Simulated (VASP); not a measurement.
# SrTiO3: single point with PBE+U

The system is SrTiO3.

```
CELL_PARAMETERS angstrom
3.90528 0.00000 0.00000
0.00000 3.90528 0.00000
0.00000 0.00000 3.90528
ATOMIC_POSITIONS crystal
Sr 0.50000 0.50000 0.50000
Ti 0.00000 0.00000 0.00000
O 0.50000 0.00000 0.00000
O 0.00000 0.50000 0.00000
O 0.00000 0.00000 0.50000
```

* Program: VASP 6.6.1
* Task: single point
* Functional: PBE
* Potentials or basis: VASP PAW PBE potentials, release 64 (Sr_sv, Ti_sv, O_h)
* Cutoff: 1340 eV
* k mesh: 6 × 6 × 6
* Occupations: gaussian, width 0.1 eV
* Spin: no spin polarisation
* Hubbard terms: Ti d U = 4.0 eV

```json
{
  "Pressure": "8.6 GPa",
  "Band gap on the k mesh": "2.39 eV (least direct gap 2.80 eV)"
}
```

Levels at points of the mesh, in eV from the valence-band top:
```
           k point  band 16  band 17  band 18  band 19  band 20  band 21  band 22  band 23  band 24  band 25
(0.00, 0.00, 0.00)    -1.18    -1.18    -0.41    -0.41    -0.41     2.39     2.39     2.39     4.33     4.33
(0.50, 0.00, 0.00)    -2.25    -2.25    -2.00    -0.80    -0.80     2.59     4.26     4.26     4.35     6.47
(0.50, 0.50, 0.00)    -2.77    -1.88    -1.59    -1.59    -0.09     4.28     4.28     4.75     5.27     7.86
(0.50, 0.50, 0.50)    -3.64    -3.64     0.00     0.00     0.00     4.97     4.97     4.97     6.89     6.89
```

Eigenvalues of the final occupation matrices:
| site | spin | trace | eigenvalues |
| --- | --- | --- | --- |
| site 2 d | 1 | 0.82 | 0.10 0.10 0.10 0.26 0.26 |
| site 2 d | 2 | 0.82 | 0.10 0.10 0.10 0.26 0.26 |

Wall time 120 s on 1 thread of Intel(R) Xeon(R) Platinum 8259CL CPU @ 2.50GHz (Skylake/Cascade Lake), with other jobs on the host, peak memory 0.41 GiB.

Caveat: the cell stands under pressure. A k mesh can miss the band edges.
